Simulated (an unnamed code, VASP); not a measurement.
## Mg2BeS3: VASP beside the unnamed code

```xyz
12
Lattice="3.7864 0.0000 0.0000 1.8932 -5.7502 2.7471 1.8932 -5.7502 -8.2414" Properties=species:S:1:pos:R:3 pbc="T T T"
Mg    3.7864   -7.6100   -5.5035
Mg    3.7864   -7.6100   -0.0092
Mg    3.7864   -3.8905   -5.5035
Mg    3.7864   -3.8905   -0.0092
Be    1.8932   -5.7502   -2.7804
Be    1.8932   -5.7502    2.7138
S     1.8932   -4.0006   -3.9709
S     1.8932   -4.0006    1.5234
S     5.6796   -7.4999   -3.9709
S     3.7864   -1.7496   -1.2238
S     3.7864   -5.7502   -7.1158
S     3.7864   -5.7502   -1.6215
```

Alike in both runs: task single point; functional PBE; k mesh 4 × 4 × 4; occupations gaussian, width 0.1 eV; no spin polarisation.

|  | VASP | unnamed code |
| --- | --- | --- |
| version | VASP 6.6.1 | unnamed code |
| potentials or method | VASP PAW PBE potentials, release 64 (Mg, Be, S) | scalar-relativistic, plane waves, PAW |
| plane-wave cutoff (eV) | 600 | 420 |
| valence electrons in the cell | 48 | 80 |

The unnamed code gave:

```
gap on the k mesh at the Fermi level (eV)                     : 3.37
least direct gap on the mesh (eV)                             : 3.49
pressure (GPa)                                                : 0.0
traceless stress, the component that is largest in VASP (GPa) : 0.13
rms of the force components (eV/Å)                            : 0.003
```

Which values does VASP return?

gap on the k mesh at the Fermi level (eV): 3.37; least direct gap on the mesh (eV): 3.49; pressure (GPa): -0.1; traceless stress, the component that is largest in VASP (GPa): 0.14; rms of the force components (eV/Å): 0.005.

Atom by atom the forces differ by 0.005 eV/Å (rms over components). VASP's potentials hold 48 valence electrons a cell and the unnamed code's 80, so a difference there can come from the potentials and not from the codes.

The k mesh is coarse, so the values compare programs but aren't converged.

Time and hardware:

|  | VASP | unnamed code |
| --- | --- | --- |
| wall time | not given | 20 s |
| run on | 1 core | 1 thread |
| processor | virtual AMD Turin | Intel Xeon Platinum 8259CL (Skylake/Cascade Lake) |
| launch command | `mpirun -np 1 vasp_std > vasp.out` | `dft run input.yaml --threads 1 --pin off --max-ram 2560MiB --backend cpu --events-out ev --progress --plain --runs-dir out` |

Each time is that of a single run on a host shared with other jobs, which can slow it. A run may also have computed things that aren't shown. The unnamed code was a development build.
